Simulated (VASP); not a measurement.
# MgZn2Te3 in VASP: notebook

MgZn2Te3 is run at these levels: PBE; tasks: single point.

Program: VASP 6.6.1. These are calculated values, not measurements. Logs are shortened: lines on timing, memory, paths and dates and some standing lists are left out, and cuts for length are marked.

**1. The cell of the first run**

The structure is hexagonal, space group P6_3mc (No. 186). Conventional cell: a = 4.433 Å, b = 4.433 Å, c = 21.977 Å, α = 90.00°, β = 90.00°, γ = 120.00°. Within 3.6 Å of Mg (site symmetry 3m) lie 4 Te at 2.77 to 2.83 Å. Zn (site symmetry 3m) has 4 Te at 2.68 to 2.70 Å within 3.5 Å. Within 3.5 Å of Zn (site symmetry 3m) lie 4 Te at 2.68 to 2.71 Å. Te (site symmetry 3m) has 3 Zn at 2.71 Å and 1 Mg at 2.83 Å within 3.6 Å. Te (site symmetry 3m) has 1 Zn at 2.68 Å and 3 Mg at 2.77 Å within 3.5 Å. Te (site symmetry 3m) has 4 Zn at 2.68 to 2.70 Å within 3.5 Å.

**2. Single point, PBE**

The input, INCAR:

```
  ALGO = Normal
  EDIFF = 1E-6
  ENCUT = 600
  GGA = PE
  GGA_COMPAT = False
  ISIF = 2
  ISMEAR = 0
  LASPH = True
  LCHARG = False
  LREAL = False
  LWAVE = False
  NBANDS = 56
  NELM = 120
  PREC = Accurate
  SIGMA = 0.1
```

The input, KPOINTS:

```
k-points
0
Gamma
  3 3 1
```

The input, POSCAR:

```
MgZn2Te3
1.0
    4.4330759310      0.0000000289      0.0000000000
   -2.2165379905      3.8391563587      0.0000000000
    0.0000000000      0.0000000000     21.9772526000
Mg Zn Te
2 4 6
Direct
    0.3333333333      0.6666666667      0.0023200000
    0.6666666667      0.3333333333      0.5023200000
    0.3333333333      0.6666666667      0.3326630000
    0.3333333333      0.6666666667      0.6711030000
    0.6666666667      0.3333333333      0.1711030000
    0.6666666667      0.3333333333      0.8326630000
    0.3333333333      0.6666666667      0.1310580000
    0.3333333333      0.6666666667      0.4546270000
    0.3333333333      0.6666666667      0.7932300000
    0.6666666667      0.3333333333      0.2932300000
    0.6666666667      0.3333333333      0.6310580000
    0.6666666667      0.3333333333      0.9546270000
```

Potentials or basis: VASP PAW PBE potentials, release 64 (Mg, Zn, Te).

Run with:

```
cat potpaw_PBE.64/Mg/POTCAR potpaw_PBE.64/Zn/POTCAR potpaw_PBE.64/Te/POTCAR > POTCAR
mpirun -np 1 vasp_std > vasp.out
```

OUTCAR:

```text
EDIFF = 1E-6
   ENCUT = 600
   GGA = PE
   ISIF = 2
   ISMEAR = 0
   LASPH = True
   LREAL = False
   NELM = 120
   PREC = Accurate

 ion  position               nearest neighbor table
   1  0.333  0.667  0.002-  12 2.77  12 2.77  12 2.77   7 2.83
   2  0.667  0.333  0.502-   8 2.77   8 2.77   8 2.77  11 2.83
   3  0.333  0.667  0.333-   8 2.68  10 2.70  10 2.70  10 2.70
   4  0.333  0.667  0.671-   9 2.68  11 2.71  11 2.71  11 2.71
   5  0.667  0.333  0.171-  10 2.68   7 2.71   7 2.71   7 2.71
   6  0.667  0.333  0.833-  12 2.68   9 2.70   9 2.70   9 2.70
   7  0.333  0.667  0.131-   5 2.71   5 2.71   5 2.71   1 2.83
   8  0.333  0.667  0.455-   3 2.68   2 2.77   2 2.77   2 2.77
   9  0.333  0.667  0.793-   4 2.68   6 2.70   6 2.70   6 2.70
  10  0.667  0.333  0.293-   5 2.68   3 2.70   3 2.70   3 2.70
  11  0.667  0.333  0.631-   4 2.71   4 2.71   4 2.71   2 2.83
  12  0.667  0.333  0.955-   6 2.68   1 2.77   1 2.77   1 2.77

  LATTYP: Found a hexagonal cell.
 ALAT       =     4.4330759310
 C/A-ratio  =     4.9575628620

  Lattice vectors:

 A1 = (   4.4330759310,   0.0000000289,   0.0000000000)
 A2 = (  -2.2165379905,   3.8391563587,   0.0000000000)
 A3 = (   0.0000000000,   0.0000000000,  21.9772526000)

Analysis of symmetry for initial positions (statically):
=====================================================================
 Subroutine PRICEL returns:
 Original cell was already a primitive cell.

 Routine SETGRP: Setting up the symmetry group for a
 hexagonal supercell.

 Subroutine GETGRP returns: Found 12 space group operations
 (whereof  6 operations were pure point group operations)
 out of a pool of 24 trial point group operations.

The static configuration has the point symmetry C_3v.
 The point group associated with its full space group is C_6v.

Analysis of symmetry for dynamics (positions and initial velocities):
=====================================================================
 Subroutine PRICEL returns:
 Original cell was already a primitive cell.

 Routine SETGRP: Setting up the symmetry group for a
 hexagonal supercell.

 Subroutine GETGRP returns: Found 12 space group operations
 (whereof  6 operations were pure point group operations)
 out of a pool of 24 trial point group operations.
[... 106 lines left out ...]
   ISIF   =      2    stress and relaxation
   ISYM   =      2    0-nonsym 1-usesym 2-fastsym
   POTIM  = 0.5000    time-step for ionic-motion
   TEBEG  =    0.0;   TEEND  =   0.0 temperature during run
   PSTRESS=    0.0 pullay stress
   NELECT =      88.0000    total number of electrons
   NUPDOWN=      -1.0000    fix difference up-down
   EMIN   =  10.00;   EMAX   =-10.00  energy-range for DOS
   EFERMI =   0.00;   METHOD = LEGACY
   ISMEAR =     0;   SIGMA  =   0.10  broadening in eV -4-tet -1-fermi 0-gaus
   EFERMI_NEDOS =   21; number of points for ismear=-14 and -15
   IALGO  =     38    algorithm
   IMIX   =      4    mixing-type and parameters
     AMIX     =   0.40;   BMIX     =  1.00
     AMIX_MAG =   1.60;   BMIX_MAG =  1.00
  volume/ion in A,a.u.               =      31.17       210.34
  Fermi-wavevector in a.u.,A,eV,Ry     =   1.010643  1.909838 13.896970  1.021398
  Thomas-Fermi vector in A             =   2.143644
   LORBIT       =      0    0 simple, 1 ext, 2 COOP (PROOUT), +10 PAW based schemes
   GGA     = PE    functional components
   LHFCALC =     F    Hartree Fock is set to
   AEXX    =    0.0000 exact exchange contribution
   IVDW    =     0    specifies the selected vdW correction
   LEPSILON=     F    determine dielectric tensor
   LRPA    =     F    only Hartree local field effects (RPA)
 non-spin polarized calculation
 Gauss-broadening in eV      SIGMA  =   0.10
  energy-cutoff  :      600.00
  volume of cell :      374.04
 maximum number of plane-waves:     12525
 NGX is ok and might be reduce to    36

 number of electron      87.9999978 magnetization

 Free energy of the ion-electron system (eV)
  ---------------------------------------------------
  ext. energy  EPLUGINS =         0.00000000
  ---------------------------------------------------
  free energy    TOTEN  =       -32.55380223 eV

  energy without entropy =      -32.55380223  energy(sigma->0) =      -32.55380223

 E-fermi :   2.9656     XC(G=0):  -8.3789

 val. band max:        2.5240831104   @ k =   0.0000   0.0000   0.0000
 cond. band min:       3.7383292344   @ k =   0.0000   0.0000   0.0000
 fundamental gap:      1.2142461240
 Fermi energy:         2.9655728138

 k-point     1 :       0.0000    0.0000    0.0000
  band No.  band energies     occupation
      1      -8.6151      2.00000
      2      -8.5572      2.00000
      3      -8.2879      2.00000
      4      -8.1254      2.00000
      5      -7.9199      2.00000
      6      -7.8089      2.00000
[... 166 lines left out ...]
     55       8.3492      0.00000
     56       8.3492      0.00000

------------------------ aborting loop because EDIFF is reached ----------------------------------------

  FORCE on cell =-STRESS in cart. coord.  units (eV):
  Direction    XX          YY          ZZ          XY          YZ          ZX
  --------------------------------------------------------------------------------------
  -------------------------------------------------------------------------------------
  Total        2.1946415      2.1946415     -0.8681990      0.0000000      0.0000000      0.0000000
  in kB        9.4006915      9.4006915     -3.7189084      0.0000000      0.0000000      0.0000000
  external PRESSURE =       5.0274916 kB  Pullay stress =       0.0000000 kB

 VOLUME and BASIS-vectors are now :
 -----------------------------------------------------------------------------
  energy-cutoff  :      600.00
  volume of cell :      374.04
      direct lattice vectors                 reciprocal lattice vectors
     4.433075931  0.000000029  0.000000000     0.225577006  0.130236947  0.000000000
    -2.216537990  3.839156359  0.000000000    -0.000000002  0.260473891  0.000000000
     0.000000000  0.000000000 21.977252600     0.000000000  0.000000000  0.045501593

 POSITION                                       TOTAL-FORCE (eV/Angst)
 -----------------------------------------------------------------------------------
     -0.00000      2.55944      0.05099        -0.000000     -0.000000      0.019667
      2.21654      1.27972     11.03961        -0.000000     -0.000000      0.019667
     -0.00000      2.55944      7.31102        -0.000000     -0.000000      0.043635
     -0.00000      2.55944     14.74900         0.000000      0.000000      0.054941
      2.21654      1.27972      3.76037        -0.000000      0.000000      0.054941
      2.21654      1.27972     18.29965         0.000000     -0.000000      0.043635
     -0.00000      2.55944      2.88029        -0.000000      0.000000     -0.059338
     -0.00000      2.55944      9.99145        -0.000000     -0.000000      0.003598
     -0.00000      2.55944     17.43302         0.000000     -0.000000     -0.062503
      2.21654      1.27972      6.44439         0.000000     -0.000000     -0.062503
      2.21654      1.27972     13.86892         0.000000     -0.000000     -0.059338
      2.21654      1.27972     20.98008         0.000000     -0.000000      0.003598
 -----------------------------------------------------------------------------------
    total drift:                               -0.000001     -0.000001     -0.004965

  FREE ENERGIE OF THE ION-ELECTRON SYSTEM (eV)
  ---------------------------------------------------
  free  energy   TOTEN  =       -32.5538022289 eV

  energy  without entropy=      -32.5538022288  energy(sigma->0) =      -32.55380223
```

stdout:

```text
POSCAR found type information on POSCAR MgZnTe
 POSCAR found :  3 types and      12 ions
 scaLAPACK will be used
 LDA part: xc-table for (Slater+PW92), standard interpolation
 POSCAR, INCAR and KPOINTS ok, starting setup
 FFT: planning ... GRIDC
 FFT: planning ... GRID_SOFT
 FFT: planning ... GRID
 WAVECAR not read
 entering main loop
```

Wall time 4 min (1 thread of AMD EPYC 9755, shared host); peak memory 0.48 GiB.

What came out:

```yaml
Free_energy: -32.5538 eV
Pressure: 0.5 GPa
Largest_force: 0.063 eV/Å
Band_gap_on_the_k_mesh: 1.21 eV
```

Forces on the atoms (eV/Å):
```
Mg   0.000  0.000  0.020
Mg   0.000  0.000  0.020
Zn   0.000  0.000  0.044
Zn   0.000  0.000  0.055
Zn   0.000  0.000  0.055
Zn   0.000  0.000  0.044
Te   0.000  0.000 -0.059
Te   0.000  0.000  0.004
Te   0.000  0.000 -0.063
Te   0.000  0.000 -0.063
Te   0.000  0.000 -0.059
Te   0.000  0.000  0.004
```

Stress tensor (GPa, compression positive):
```
 0.94  0.00  0.00
 0.00  0.94  0.00
 0.00  0.00 -0.37
```

Levels at points of the mesh, in eV from the valence-band top:
```csv
k point,band 41,band 42,band 43,band 44,band 45,band 46,band 47,band 48
"(0.00, 0.00, 0.00)",-0.11,-0.11,0.00,0.00,1.21,1.63,1.72,2.07
```

Caveat: the k points lie up to 0.55 Å⁻¹ apart; spin-orbit coupling is left out, which moves the levels of the heavy elements.

**3. Single point, PBE**

This run uses another cell than the first one, of 31.46 Å³/atom.

The input, INCAR:

```
ALGO     = Normal         # electronic algorithm
EDIFF    = 1E-6           # SCF threshold, eV
ENCUT    = 600            # plane-wave cutoff, eV
GGA      = PE             # functional
GGA_COMPAT= F            
ISIF     = 2              # what is computed and relaxed
ISMEAR   = 0              # smearing method
LASPH    = T              # aspherical terms in the spheres
LCHARG   = T              # write CHGCAR
LELF     = T              # ELF
LREAL    = F              # projectors in reciprocal space
LVHAR    = T            
LWAVE    = F              # write WAVECAR
NBANDS   = 56             # bands
NELM     = 120            # most SCF steps
PREC     = Accurate       # precision mode
SIGMA    = 0.1            # smearing width, eV
```

KPOINTS is that of step 2.

The input, POSCAR:

```
MgZn2Te3
1.0
    4.4790132796     -0.0082052852      0.0010536230
   -2.2467716740      3.8807541027      0.0010764259
    0.0042937971      0.0027719518     21.7405292500
Mg Zn Te
2 4 6
Direct
    0.3331146253      0.6705627375      0.0015112750
    0.6687140465      0.3327132560      0.5017711339
    0.3279665565      0.6673982408      0.3328117567
    0.3360012485      0.6681616857      0.6707520297
    0.6625423409      0.3285531565      0.1709226823
    0.6715229547      0.3330040154      0.8324671858
    0.3298034752      0.6621064272      0.1310563953
    0.3360479968      0.6662785569      0.4555671315
    0.3385525818      0.6663008785      0.7932932355
    0.6609705226      0.3335100977      0.2936492564
    0.6685571448      0.3344176080      0.6311026326
    0.6662065065      0.3369933398      0.9550972854
```

Potentials or basis: VASP PAW PBE potentials, release 64 (Mg, Zn, Te).

Run with:

```
cat potpaw_PBE.64/Mg/POTCAR potpaw_PBE.64/Zn/POTCAR potpaw_PBE.64/Te/POTCAR > POTCAR
mpirun -np 1 vasp_std > vasp.out
```

It took 6.8 min on 1 thread of AMD EPYC 9755, shared host; peak memory 0.54 GiB.

The run converged. Its results:

```
Free energy            : -32.5816 eV
Pressure               : 0.2 GPa
Largest force          : 0.029 eV/Å
Band gap on the k mesh : 1.19 eV
```

Forces in eV/Å, atoms in the order of the input:
```
Mg   0.011 -0.013  0.016
Mg  -0.006  0.005  0.009
Zn   0.009 -0.007  0.002
Zn  -0.001 -0.007 -0.018
Zn  -0.002  0.003 -0.014
Zn  -0.005  0.000 -0.008
Te   0.002  0.010 -0.014
Te  -0.002 -0.005  0.002
Te  -0.004  0.004  0.014
Te   0.003  0.002 -0.006
Te   0.001  0.006 -0.012
Te  -0.005  0.003  0.029
```

Stress tensor (GPa, compression positive):
```
 0.17  0.06  0.00
 0.06  0.18 -0.02
 0.00 -0.02  0.12
```

Levels at points of the mesh, in eV from the valence-band top:
```tsv
k point	band 41	band 42	band 43	band 44	band 45	band 46	band 47	band 48
(0.00, 0.00, 0.00)	-0.11	-0.04	-0.01	0.00	1.19	1.52	1.63	2.03
```

Caveat: the k points lie up to 0.54 Å⁻¹ apart; spin-orbit coupling is left out, which moves the levels of the heavy elements.

**4. Single point, PBE**

The input, INCAR:

```
SYSTEM = MgZn2Te3
PREC     = Accurate       ! precision mode
ENCUT    = 600            ! plane-wave cutoff, eV
EDIFF    = 1E-6           ! SCF threshold, eV
ISMEAR   = 0              ! smearing method
SIGMA    = 0.01           ! smearing width, eV
LREAL    = .False.        ! projectors in reciprocal space
LASPH    = .True.         ! aspherical terms in the spheres
NELM     = 120            ! most SCF steps
ALGO     = Normal         ! electronic algorithm
ISIF     = 2              ! what is computed and relaxed
LWAVE    = .False.        ! write WAVECAR
LCHARG   = .False.        ! write CHGCAR
GGA      = PE             ! functional
NBANDS   = 56             ! bands
GGA_COMPAT= .False.
```

The input, KPOINTS:

```
regular mesh
0
Gamma
  6 6 2
  0 0 0
```

The input, POSCAR:

```
MgZn2Te3
1.0
    4.4319568783      0.0000000289      0.0000000000
   -2.2159784641      3.8381872306      0.0000000000
    0.0000000000      0.0000000000     21.9710387879
Mg Zn Te
2 4 6
Direct
    0.3333333333      0.6666666667      0.0023471805
    0.6666666667      0.3333333333      0.5023471805
    0.3333333333      0.6666666667      0.3326698580
    0.3333333333      0.6666666667      0.6710782518
    0.6666666667      0.3333333333      0.1710782518
    0.6666666667      0.3333333333      0.8326698580
    0.3333333333      0.6666666667      0.1310098573
    0.3333333333      0.6666666667      0.4546562080
    0.3333333333      0.6666666667      0.7932396444
    0.6666666667      0.3333333333      0.2932396444
    0.6666666667      0.3333333333      0.6310098573
    0.6666666667      0.3333333333      0.9546562080
```

Run with:

```
cat potpaw_PBE.64/Mg/POTCAR potpaw_PBE.64/Zn/POTCAR potpaw_PBE.64/Te/POTCAR > POTCAR
mpirun -np 1 vasp_std > vasp.out
```

It took 16 min on 1 thread of AMD EPYC 9755, shared host; peak memory 0.66 GiB.

Results (log left out):

| Property | Result |
| --- | --- |
| Free energy | -33.3291 eV |
| Pressure | 0.0 GPa |
| Largest force | 0.011 eV/Å |
| Band gap on the k mesh | 1.24 eV |

Forces on the atoms (eV/Å):
```
Mg   0.000  0.000  0.002
Mg   0.000  0.000  0.002
Zn   0.000  0.000 -0.002
Zn   0.000  0.000 -0.001
Zn   0.000  0.000 -0.001
Zn   0.000  0.000 -0.002
Te   0.000  0.000 -0.010
Te   0.000  0.000  0.011
Te   0.000  0.000  0.000
Te   0.000  0.000  0.000
Te   0.000  0.000 -0.010
Te   0.000  0.000  0.011
```

Levels at points of the mesh, in eV from the valence-band top:
```csv
k point,band 41,band 42,band 43,band 44,band 45,band 46,band 47,band 48
"(0.00, 0.00, 0.00)",-0.11,-0.11,0.00,0.00,1.24,1.65,1.75,2.09
"(0.50, 0.00, 0.00)",-1.12,-1.09,-0.90,-0.71,2.01,2.19,2.35,2.62
"(0.00, 0.00, 0.50)",-0.04,-0.04,-0.04,-0.04,1.60,1.60,1.82,1.82
"(0.50, 0.00, 0.50)",-1.27,-1.27,-0.78,-0.78,2.21,2.21,2.37,2.37
```

Caveat: spin-orbit coupling is left out, which moves the levels of the heavy elements. A k mesh can miss the band edges.

**5. Overview**

```tsv
cell	k mesh	smearing	gap on the mesh (eV)	pressure (GPa)	largest force (eV/Å)
a = 4.433, b = 4.433, c = 21.977 Å, angles 90.0, 90.0, 120.0°, 12 atoms, atomic positions A	3 × 3 × 1	gaussian 0.1 eV	1.21	0.5	0.06
a = 4.479, b = 4.484, c = 21.741 Å, angles 90.0, 90.0, 120.2°, 12 atoms, atomic positions B	3 × 3 × 1	gaussian 0.1 eV	1.19	0.2	0.03
a = 4.432, b = 4.432, c = 21.971 Å, angles 90.0, 90.0, 120.0°, 12 atoms, atomic positions C	6 × 6 × 2	gaussian 0.01 eV	1.24	0.0	0.01
```

Alike in all rows: task single point; level PBE; potentials or basis VASP PAW PBE potentials, release 64 (Mg, Zn, Te); no spin polarisation; cutoff (eV) 600.

Caveats: some runs use coarse meshes; spin-orbit coupling is left out, which moves the levels of the heavy elements.

Absolute energies hang on the potentials; compare differences alone.
